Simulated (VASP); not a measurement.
# ZrB: single point with PBEsol

ZrB:

```
CELL_PARAMETERS angstrom
-4.94193 4.94193 0.00000
-4.94193 0.00000 4.94193
0.00000 4.94193 4.94193
ATOMIC_POSITIONS crystal
Zr 0.57229 0.39849 0.00475
Zr 0.06771 0.41151 0.99636
Zr 0.54085 0.92621 0.96010
Zr 0.50425 0.51728 0.50560
Zr 0.97068 0.03541 0.94604
Zr 0.05257 0.44776 0.39141
Zr 0.46221 0.00536 0.50571
Zr 0.00642 0.90788 0.48871
B 0.87697 0.53747 0.72922
B 0.26258 0.70179 0.81910
B 0.74153 0.19641 0.67823
B 0.75359 0.76104 0.23225
B 0.19579 0.33344 0.65791
B 0.26328 0.73599 0.04390
B 0.75957 0.28503 0.30928
B 0.29189 0.11505 0.25381
```

This cell differs from its parent crystal: dynamics (nvt langevin) at 500 K, volume x 1.05, from the last frame before.

```yaml
Program: VASP 6.6.1
Task: single point
Functional: PBEsol
Potentials_or_basis: VASP PAW PBE potentials, release 64 (Zr_sv, B)
Cutoff: 520 eV
k_mesh: 4 × 4 × 4, shifted
Occupations: fermi-dirac, width 0.05 eV
Spin: no spin polarisation
```

| Quantity | Value |
| --- | --- |
| Pressure | -3.0 GPa |
| Largest force | 2.903 eV/Å |
| Band gap on the k mesh | zero (bands 60 and 61 overlap by 0.30 eV) |

Forces on the atoms (eV/Å):
```
Zr   0.805 -1.089  0.509
Zr  -0.785 -0.369  1.550
Zr   0.331  0.688  0.552
Zr   0.570 -1.876  1.802
Zr   0.434 -0.872 -0.479
Zr   1.054 -2.703  0.085
Zr   0.117  2.069 -0.594
Zr  -1.036  0.808 -0.221
B   -1.154  1.484 -0.153
B   -0.560 -0.142 -0.366
B   -0.370  1.174 -0.605
B   -0.146 -0.732  0.227
B    0.447  1.044  1.315
B   -0.378  1.051 -0.480
B    0.986  0.264 -2.607
B   -0.315 -0.799 -0.536
```

Stress tensor (GPa, compression positive):
```
-8.84 -1.75  4.01
-1.75  1.86 -3.07
 4.01 -3.07 -1.96
```

Levels at points of the mesh, in eV from the Fermi level:
```csv
k point,band 58,band 59,band 60,band 61,band 62,band 63
"(0.12, 0.12, 0.12)",-0.51,-0.21,-0.07,0.35,0.48,0.73
```

It took 57 min on 1 thread of AMD EPYC 9R45 96-Core Processor (Zen 5) (shared host), peak memory 1.3 GiB.

Caveat: the stress differs along the axes, from -9 to 2 GPa; the atoms stand as in a frame of molecular dynamics; the PAW data sets were made with another functional, which shifts forces and pressure a little.
